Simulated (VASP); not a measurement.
Here is a VASP 6.6.1 calculation.

File POSCAR:

```
Cu
1.0
   -1.4427933200      1.4427933200      1.3760814500
    1.4427933200     -1.4427933200      1.3760814500
    1.4427933200      1.4427933200     -1.3760814500
Cu
1
Direct
    0.0000000000      0.0000000000      0.0000000000
```

INCAR.step1

```
SYSTEM = Cu
ALGO     = Normal         ! electronic algorithm
EDIFF    = 1E-4           ! SCF threshold, eV
ENCUT    = 520            ! plane-wave cutoff, eV
GGA      = PE             ! functional
ISMEAR   = 0              ! smearing method
LASPH    = .TRUE.         ! aspherical terms in the spheres
LCHARG   = .FALSE.        ! write CHGCAR
LREAL    = .FALSE.        ! projectors in reciprocal space
LWAVE    = .TRUE.         ! write WAVECAR
NBANDS   = 12             ! bands
NELM     = 60             ! most SCF steps
PREC     = Accurate       ! precision mode
SIGMA    = 0.05           ! smearing width, eV
```

File INCAR.step2:

```
SYSTEM = Cu
ALGO     = Normal         ! electronic algorithm
EDIFF    = 1E-6           ! SCF threshold, eV
ENCUT    = 520            ! plane-wave cutoff, eV
ISIF     = 2              ! what is computed and relaxed
ISMEAR   = 0              ! smearing method
ISTART   = 1            
LASPH    = .TRUE.         ! aspherical terms in the spheres
LCHARG   = .FALSE.        ! write CHGCAR
LMIXTAU  = .TRUE.       
LREAL    = .FALSE.        ! projectors in reciprocal space
LWAVE    = .FALSE.        ! write WAVECAR
METAGGA  = R2SCAN         ! meta-GGA
NBANDS   = 12             ! bands
NELM     = 60             ! most SCF steps
PREC     = Accurate       ! precision mode
SIGMA    = 0.05           ! smearing width, eV
```

The input KPOINTS:

```
k-points
0
G
  20 20 20
  0 0 0
```

Potentials or basis: VASP PAW PBE potentials, release 64 (Cu).

Launch:

```bash
$ cat potpaw_PBE.64/Cu/POTCAR > POTCAR
$ cp INCAR.step1 INCAR
$ mpirun -np 1 vasp_std > vasp.out
$ cp INCAR.step2 INCAR
$ mpirun -np 1 vasp_std > vasp.out
```

Q: What does it give for the band gap on the k mesh?

A: Zero (an odd number of electrons rules out a gap without spin polarisation).

Q: Estimate the pressure.

A: 1.0 GPa.

Stress tensor (GPa, compression positive):
```
1.10 0.00 0.00
0.00 1.10 0.00
0.00 0.00 0.66
```

Caveat: the PAW data sets were made with another functional, which shifts forces and pressure a little.

The r2SCAN single point behind this took 4.3 min of wall time on one MPI rank of Intel Xeon Platinum 8259CL (Skylake/Cascade Lake). The host was shared with other jobs, which can slow a run.
